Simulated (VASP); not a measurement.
BP: single point with LDA

System: BP, a slab with vacuum.

```
CELL_PARAMETERS angstrom
3.00200 0.00000 0.00000
-1.50100 2.59981 0.00000
0.00000 0.00000 28.00000
ATOMIC_POSITIONS crystal
B 0.33333 0.66667 0.50511
P 0.66667 0.33333 0.49489
```

```yaml
Program: VASP 6.6.1
Task: single point
Functional: LDA
Potentials_or_basis: VASP PAW LDA potentials, release 64 (B, P)
Cutoff: 420 eV
k_mesh: 12 × 12 × 1
Occupations: gaussian, width 0.02 eV
Spin: no spin polarisation
Dipole_correction: yes
Further_INCAR_settings: ALGO = Normal; EDIFF = 1e-06; NBANDS = 11; NELMDL = -8
```

- Largest force: 0.493 eV/Å
- Band gap on the k mesh: 0.85 eV

Forces in eV/Å, atoms in the order of the input:
```
B    0.000  0.000 -0.493
P    0.000  0.000  0.493
```

Levels at points of the mesh, in eV from the valence-band top:
| k point | band 1 | band 2 | band 3 | band 4 | band 5 | band 6 | band 7 | band 8 |
| --- | --- | --- | --- | --- | --- | --- | --- | --- |
| (0.00, 0.00, 0.00) | -14.47 | -4.92 | -1.05 | -1.05 | 3.00 | 4.84 | 5.08 | 5.52 |
| (0.50, 0.00, 0.00) | -11.02 | -8.77 | -3.42 | -1.21 | 1.20 | 3.73 | 8.10 | 8.75 |

Wall time 110 s on 1 thread of Intel Xeon 8259CL (shared host), peak memory 0.21 GiB.
